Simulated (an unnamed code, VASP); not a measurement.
# MgO in VASP and in the unnamed code

```xyz
2
Lattice="0.0000 2.1022 2.1625 2.1022 0.0000 2.1625 2.1022 2.1022 0.0000" Properties=species:S:1:pos:R:3 pbc="T T T"
Mg    0.0000    0.0000    0.0000
O     2.1022    2.1022    2.1625
```

Change from the starting cell: uniaxial_z strain +2.9%.

Alike in both runs: task single point; functional r2SCAN; k mesh 10 × 10 × 10; no spin polarisation.

|  | VASP | unnamed code |
| --- | --- | --- |
| version | VASP 6.6.1 | unnamed code |
| potentials or method | VASP PAW PBE potentials, release 64 (Mg_sv, O) | plane waves, PAW |
| plane-wave cutoff (eV) | 920 | 500 |
| occupations | gaussian, width 0.01 eV | fixed |
| valence electrons in the cell | 16 | 16 |

```csv
,VASP,unnamed code,unnamed code less VASP
gap on the k mesh at the Fermi level (eV),5.37,5.36,-0.017
pressure (GPa),-3.6,-4.2,-0.56
"traceless stress, the component that is largest in VASP (GPa)",-3.24,-3.28,-0.036
```

VASP's potentials were made for PBE, not for r2SCAN.

Time and hardware:

- unnamed code: 1.4 s of wall time on 4 threads (processor not recorded), started by `dft run input.yaml --threads 4 --pin off --max-ram 3686MiB --backend cpu --events-out ev --progress --plain --runs-dir out`.

Each run was timed once on a shared host, so it is rough. A time includes anything else that the run computed. The unnamed code was a development build. These times show the scale of the cost.
